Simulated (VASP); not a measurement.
# CdTe in VASP: single point with PBE+D3(BJ)

Aim: the single point of CdTe with PBE+D3(BJ).

Program: VASP 6.6.1. These are calculated values, not measurements. Logs are shortened: lines on timing, memory, paths and dates and some standing lists are left out, and cuts for length are marked.

### 1 The cell of the first run

The cell holds a slab with vacuum, 4 atoms: a = 4.680 Å, b = 4.680 Å, c = 18.560 Å, α = 90.00°, β = 90.00°, γ = 120.00°.

### 2 Single point, PBE+D3(BJ) (layers slid over each other)

File INCAR:

```
SYSTEM = CdTe
  PREC = Accurate
  ENCUT = 400
  EDIFF = 1E-6
  ISMEAR = 0
  SIGMA = 0.05
  LREAL = .False.
  LASPH = .True.
  NELM = 120
  ALGO = Normal
  ISIF = 2
  LWAVE = .False.
  LCHARG = .True.
  LDIPOL = .True.
  IDIPOL = 3
  DIPOL = 0.5 0.5 0.379
  GGA = PE
  IVDW = 12
  LELF = .True.
  LVHAR = .True.
  LVACPOTAV = .True.
  NBANDS = 26
  GGA_COMPAT = .False.
  NELMDL = -8
```

File KPOINTS:

```
Automatic mesh
0
Gamma
  6 6 1
  0 0 0
```

File POSCAR:

```
CdTe
1.0
    4.6795460501      0.0000000000      0.0000000000
   -2.3397730250      4.0526057576      0.0000000000
    0.0000000000      0.0000000000     18.5599064158
Cd Te
2 2
Direct
    0.3333333333      0.6666666667      0.2710117764
    1.5555555556      0.7777777778      0.5150837618
    0.6666666667      0.3333333333      0.2424581191
    1.2222222222      1.1111111111      0.4865301045
```

Potentials or basis: VASP PAW PBE potentials, release 64 (Cd, Te).

Command:

```sh
$ cat potpaw_PBE.64/Cd/POTCAR potpaw_PBE.64/Te/POTCAR > POTCAR
$ mpirun -np 1 vasp_std > vasp.out
```

OUTCAR:

```text
SYSTEM = CdTe
   PREC = Accurate
   ENCUT = 400
   EDIFF = 1E-6
   ISMEAR = 0
   LREAL = .False.
   LASPH = .True.
   NELM = 120
   ISIF = 2
   GGA = PE
   IVDW = 12
   NELMDL = -8
 IVDW          = 12

 ion  position               nearest neighbor table
   1  0.333  0.667  0.271-   3 2.75   3 2.75   3 2.75
   2  0.556  0.778  0.515-   4 2.75   4 2.75   4 2.75
   3  0.667  0.333  0.242-   1 2.75   1 2.75   1 2.75
   4  0.222  0.111  0.487-   2 2.75   2 2.75   2 2.75

  LATTYP: Found a hexagonal cell.
 ALAT       =     4.6795460501
 C/A-ratio  =     3.9661766798

  Lattice vectors:

 A1 = (   4.6795460501,   0.0000000000,   0.0000000000)
 A2 = (  -2.3397730250,   4.0526057576,   0.0000000000)
 A3 = (   0.0000000000,   0.0000000000,  18.5599064158)

Analysis of symmetry for initial positions (statically):
=====================================================================
 Subroutine PRICEL returns:
 Original cell was already a primitive cell.

 Routine SETGRP: Setting up the symmetry group for a
 hexagonal supercell.

 Subroutine GETGRP returns: Found  2 space group operations
 (whereof  2 operations were pure point group operations)
 out of a pool of 24 trial point group operations.

The static configuration has the point symmetry C_1h.

Analysis of symmetry for dynamics (positions and initial velocities):
=====================================================================
 Subroutine PRICEL returns:
 Original cell was already a primitive cell.

 Routine SETGRP: Setting up the symmetry group for a
 hexagonal supercell.

 Subroutine GETGRP returns: Found  2 space group operations
 (whereof  2 operations were pure point group operations)
 out of a pool of 24 trial point group operations.

The dynamic configuration has the point symmetry C_1h.

 Subroutine INISYM returns: Found  2 space group operations
 (whereof  2 operations are pure point group operations),
 and found     1 'primitive' translations

----------------------------------------------------------------------------------------

                                     Primitive cell

  volume of cell :     351.9767

  direct lattice vectors                    reciprocal lattice vectors
     4.679546050  0.000000000  0.000000000     0.213695942  0.123377409  0.000000000
    -2.339773025  4.052605758  0.000000000     0.000000000  0.246754819  0.000000000
     0.000000000  0.000000000 18.559906416     0.000000000  0.000000000  0.053879582

  length of vectors
     4.679546050  4.679546050 18.559906416     0.246754819  0.246754819  0.053879582

  position of ions in fractional coordinates (direct lattice)
     0.333333333  0.666666667  0.271011776
     0.555555556  0.777777778  0.515083762
     0.666666667  0.333333333  0.242458119
     0.222222222  0.111111111  0.486530104

  ion indices of the primitive-cell ions
   primitive index   ion index
                 1           1
                 2           2
                 3           3
                 4           4

----------------------------------------------------------------------------------------

 KPOINTS: Automatic mesh

Automatic generation of k-mesh.
 Grid dimensions read from file:
 generate k-points for:    6    6    1

 Generating k-lattice:

  Cartesian coordinates                     Fractional coordinates (reciprocal lattice)
     0.035615990  0.020562902  0.000000000     0.166666667  0.000000000  0.000000000
     0.000000000  0.041125803  0.000000000     0.000000000  0.166666667  0.000000000
     0.000000000  0.000000000  0.053879582     0.000000000  0.000000000  1.000000000

  Length of vectors
     0.041125803  0.041125803  0.053879582

  Shift w.r.t. Gamma in fractional coordinates (k-lattice)
     0.000000000  0.000000000  0.000000000

 Subroutine IBZKPT returns following result:
 ===========================================

 Found     13 irreducible k-points:

 Following reciprocal coordinates:
            Coordinates               Weight
  0.000000  0.000000  0.000000      1.000000
  0.166667  0.000000  0.000000      2.000000
  0.000000  0.166667  0.000000      4.000000
  0.333333 -0.000000  0.000000      2.000000
  0.000000  0.333333  0.000000      4.000000
  0.500000 -0.000000  0.000000      1.000000
  0.000000  0.500000  0.000000      2.000000
  0.166667  0.166667  0.000000      4.000000
 -0.166667  0.333333  0.000000      2.000000
  0.333333  0.166667  0.000000      4.000000
 -0.166667  0.500000  0.000000      4.000000
  0.500000  0.333333  0.000000      4.000000
  0.333333  0.333333  0.000000      2.000000
   k-points           NKPTS =     13   k-points in BZ     NKDIM =     13   number of bands    NBANDS=     26
   number of dos      NEDOS =    301   number of ions     NIONS =      4
   total plane-waves  NPLWV = 129024
   dimension x,y,z NGX =    32 NGY =   32 NGZ =  126
   dimension x,y,z NGXF=    64 NGYF=   64 NGZF=  252
   ions per type =               2   2
   NGX,Y,Z   is equivalent  to a cutoff of  11.37, 11.37, 11.29 a.u.
   NGXF,Y,Z  is equivalent  to a cutoff of  22.74, 22.74, 22.57 a.u.
 SYSTEM =  CdTe
   PREC   = accura    normal or accurate (medium, high low for compatibility)
   ISTART =      0    job   : 0-new  1-cont  2-samecut
   ICHARG =      2    charge: 1-file 2-atom 10-const
   ISPIN  =      1    spin polarized calculation?
   LNONCOLLINEAR =      F non collinear calculations
   LSORBIT =      F    spin-orbit coupling
   LASPH  =      T    aspherical Exc in radial PAW
   ENCUT  =  400.0 eV  29.40 Ry    5.42 a.u.   7.63  7.63 30.27*2*pi/ulx,y,z
   NELM   =    120;   NELMIN=  2; NELMDL= -8     # of ELM steps
   EDIFF  = 0.1E-05   stopping-criterion for ELM
   LREAL  =      F    real-space projection
   EDIFFG = 0.1E-04   stopping-criterion for IOM
   NSW    =      0    number of steps for IOM
   IBRION =     -1    ionic relax: 0-MD 1-quasi-New 2-CG
   NFREE  =      0    steps in history (QN), initial steepest desc. (CG)
   ISIF   =      2    stress and relaxation
   ISYM   =      2    0-nonsym 1-usesym 2-fastsym
   POTIM  = 0.5000    time-step for ionic-motion
   TEBEG  =    0.0;   TEEND  =   0.0 temperature during run
   PSTRESS=    0.0 pullay stress
   NELECT =      36.0000    total number of electrons
   NUPDOWN=      -1.0000    fix difference up-down
   EMIN   =  10.00;   EMAX   =-10.00  energy-range for DOS
   EFERMI =   0.00;   METHOD = LEGACY
   ISMEAR =     0;   SIGMA  =   0.05  broadening in eV -4-tet -1-fermi 0-gaus
   EFERMI_NEDOS =   21; number of points for ismear=-14 and -15
   IALGO  =     38    algorithm
   IMIX   =      4    mixing-type and parameters
     AMIX     =   0.40;   BMIX     =  1.00
     AMIX_MAG =   1.60;   BMIX_MAG =  1.00
  volume/ion in A,a.u.               =      87.99       593.81
  Fermi-wavevector in a.u.,A,eV,Ry     =   0.765604  1.446782  7.975055  0.586150
  Thomas-Fermi vector in A             =   1.865761
   LORBIT       =      0    0 simple, 1 ext, 2 COOP (PROOUT), +10 PAW based schemes
   GGA     = PE    functional components
   LHFCALC =     F    Hartree Fock is set to
   AEXX    =    0.0000 exact exchange contribution
   IVDW    =    12    specifies the selected vdW correction
   LEPSILON=     F    determine dielectric tensor
   LRPA    =     F    only Hartree local field effects (RPA)
 non-spin polarized calculation
 Gauss-broadening in eV      SIGMA  =   0.05
  energy-cutoff  :      400.00
  volume of cell :      351.98
 maximum number of plane-waves:      6421
 NGX is ok and might be reduce to    32
   NGX = 15   NGY = 15   NGZ = 61

 number of electron      36.0000005 magnetization

 dipolmoment           0.000000      0.000000     -0.152788 electrons x Angstroem

 Free energy of the ion-electron system (eV)
  ---------------------------------------------------
  ext. energy  EPLUGINS =         0.00000000
  ---------------------------------------------------
  free energy    TOTEN  =        -8.62433957 eV

  energy without entropy =       -8.62433957  energy(sigma->0) =       -8.62433957

 E-fermi :  -1.9566     XC(G=0):  -4.1104

 val. band max:       -2.2022130866   @ k =   0.0000   0.0000   0.0000
 cond. band min:      -1.6191531077   @ k =   0.0000   0.0000   0.0000
 fundamental gap:      0.5830599789
 Fermi energy:        -1.9566391226

 k-point     1 :       0.0000    0.0000    0.0000
  band No.  band energies     occupation
      1     -13.2895      2.00000
      2     -12.5667      2.00000
      3     -10.9369      2.00000
      4     -10.9360      2.00000
      5     -10.6738      2.00000
      6     -10.6735      2.00000
[... 18 lines left out ...]
     25       2.7836      0.00000
     26       3.1588      0.00000

 k-point     2 :       0.1667    0.0000    0.0000
  band No.  band energies     occupation
      1     -13.2182      2.00000
      2     -12.4957      2.00000
      3     -10.9068      2.00000
      4     -10.9030      2.00000
      5     -10.6861      2.00000
      6     -10.6739      2.00000
[... 18 lines left out ...]
     25       3.0519      0.00000
     26       3.1426      0.00000

 k-point     3 :       0.0000    0.1667    0.0000
  band No.  band energies     occupation
      1     -13.2181      2.00000
      2     -12.4957      2.00000
      3     -10.9062      2.00000
      4     -10.9034      2.00000
      5     -10.6859      2.00000
      6     -10.6741      2.00000
[... 18 lines left out ...]
     25       3.0029      0.00000
     26       3.1489      0.00000

 k-point     4 :       0.3333   -0.0000    0.0000
  band No.  band energies     occupation
      1     -13.0776      2.00000
      2     -12.3558      2.00000
      3     -10.8462      2.00000
      4     -10.8210      2.00000
      5     -10.7043      2.00000
      6     -10.6724      2.00000
[... 18 lines left out ...]
     25       3.8318      0.00000
     26       4.3406      0.00000

 k-point     5 :       0.0000    0.3333    0.0000
  band No.  band energies     occupation
      1     -13.0772      2.00000
      2     -12.3559      2.00000
      3     -10.8456      2.00000
      4     -10.8209      2.00000
      5     -10.7044      2.00000
      6     -10.6726      2.00000
[... 18 lines left out ...]
     25       3.8445      0.00000
     26       4.4189      0.00000

 k-point     6 :       0.5000   -0.0000    0.0000
  band No.  band energies     occupation
      1     -13.0096      2.00000
      2     -12.2882      2.00000
      3     -10.8166      2.00000
      4     -10.7822      2.00000
      5     -10.7064      2.00000
      6     -10.6695      2.00000
[... 18 lines left out ...]
     25       4.6502      0.00000
     26       4.7180      0.00000

 k-point     7 :       0.0000    0.5000    0.0000
  band No.  band energies     occupation
      1     -13.0090      2.00000
      2     -12.2883      2.00000
      3     -10.8160      2.00000
      4     -10.7815      2.00000
      5     -10.7070      2.00000
      6     -10.6697      2.00000
[... 18 lines left out ...]
     25       4.4425      0.00000
     26       4.7403      0.00000

 k-point     8 :       0.1667    0.1667    0.0000
  band No.  band energies     occupation
      1     -13.1123      2.00000
      2     -12.3904      2.00000
      3     -10.8712      2.00000
      4     -10.8344      2.00000
      5     -10.7005      2.00000
      6     -10.6745      2.00000
[... 18 lines left out ...]
     25       3.1031      0.00000
     26       3.8348      0.00000

 k-point     9 :      -0.1667    0.3333    0.0000
  band No.  band energies     occupation
      1     -13.1120      2.00000
      2     -12.3904      2.00000
      3     -10.8710      2.00000
      4     -10.8342      2.00000
      5     -10.7001      2.00000
      6     -10.6750      2.00000
[... 18 lines left out ...]
     25       3.1144      0.00000
     26       3.7480      0.00000

 k-point    10 :       0.3333    0.1667    0.0000
  band No.  band energies     occupation
      1     -13.0096      2.00000
      2     -12.2883      2.00000
      3     -10.8226      2.00000
      4     -10.7818      2.00000
      5     -10.7084      2.00000
      6     -10.6758      2.00000
[... 18 lines left out ...]
     25       3.9305      0.00000
     26       4.3482      0.00000

 k-point    11 :      -0.1667    0.5000    0.0000
  band No.  band energies     occupation
      1     -13.0092      2.00000
      2     -12.2884      2.00000
      3     -10.8222      2.00000
      4     -10.7814      2.00000
      5     -10.7084      2.00000
      6     -10.6764      2.00000
[... 18 lines left out ...]
     25       4.0438      0.00000
     26       4.1610      0.00000

 k-point    12 :       0.5000    0.3333    0.0000
  band No.  band energies     occupation
      1     -13.0093      2.00000
      2     -12.2884      2.00000
      3     -10.8223      2.00000
      4     -10.7815      2.00000
      5     -10.7087      2.00000
      6     -10.6759      2.00000
[... 18 lines left out ...]
     25       3.9639      0.00000
     26       4.3147      0.00000

 k-point    13 :       0.3333    0.3333    0.0000
  band No.  band energies     occupation
      1     -12.9763      2.00000
      2     -12.2556      2.00000
      3     -10.8010      2.00000
      4     -10.7761      2.00000
      5     -10.7080      2.00000
      6     -10.6861      2.00000
[... 18 lines left out ...]
     25       3.9956      0.00000
     26       4.3228      0.00000

------------------------ aborting loop because EDIFF is reached ----------------------------------------

 Edisp (eV)   -0.80704

 E8    (eV) :    -0.3718

  FORCE on cell =-STRESS in cart. coord.  units (eV):
  Direction    XX          YY          ZZ          XY          YZ          ZX
  --------------------------------------------------------------------------------------
  -------------------------------------------------------------------------------------
  Total      -0.25802    -0.31782    -0.78617     0.05179    -0.02521    -0.04366
  in kB      -1.17448    -1.44669    -3.57861     0.23574    -0.11475    -0.19874
  external pressure =       -2.07 kB  Pullay stress =        0.00 kB

 VOLUME and BASIS-vectors are now :
 -----------------------------------------------------------------------------
  energy-cutoff  :      400.00
  volume of cell :      351.98
      direct lattice vectors                 reciprocal lattice vectors
     4.679546050  0.000000000  0.000000000     0.213695942  0.123377409  0.000000000
    -2.339773025  4.052605758  0.000000000     0.000000000  0.246754819  0.000000000
     0.000000000  0.000000000 18.559906416     0.000000000  0.000000000  0.053879582

 POSITION                                       TOTAL-FORCE (eV/Angst)
 -----------------------------------------------------------------------------------
     -0.00000      2.70174      5.02995        -0.013210     -0.007627      0.099162
      0.77992      3.15203      9.55991         0.018318      0.010576     -0.014562
      2.33977      1.35087      4.50000         0.023830      0.013759      0.024294
      0.77992      0.45029      9.02995        -0.028938     -0.016708     -0.108894
 -----------------------------------------------------------------------------------
    total drift:                               -0.000481     -0.000278      0.000567

  FREE ENERGIE OF THE ION-ELECTRON SYSTEM (eV)
  ---------------------------------------------------
  free  energy   TOTEN  =        -9.4313793624 eV

  energy  without entropy=       -9.4313793624  energy(sigma->0) =       -9.43137936

 vacuum level on the upper side and lower side of the slab         2.102         3.560
```

Run time: 3.1 min. Hardware: 1 thread of Intel Xeon 8481C, shared host; peak memory 0.39 GiB.

Results:

```
Free energy                : -9.4314 eV
Largest force              : 0.114 eV/Å
Band gap on the k mesh     : 0.58 eV
Dispersion energy per atom : -0.202 eV
```

Forces in eV/Å, atoms in the order of the input:
```
Cd  -0.013 -0.008  0.099
Cd   0.018  0.011 -0.015
Te   0.024  0.014  0.024
Te  -0.029 -0.017 -0.109
```

Caveat: the cell differs from its parent crystal (layers slid over each other); semilocal functionals underestimate gaps, and a narrow one can read as zero; spin-orbit coupling is left out, which moves the levels of the heavy elements.
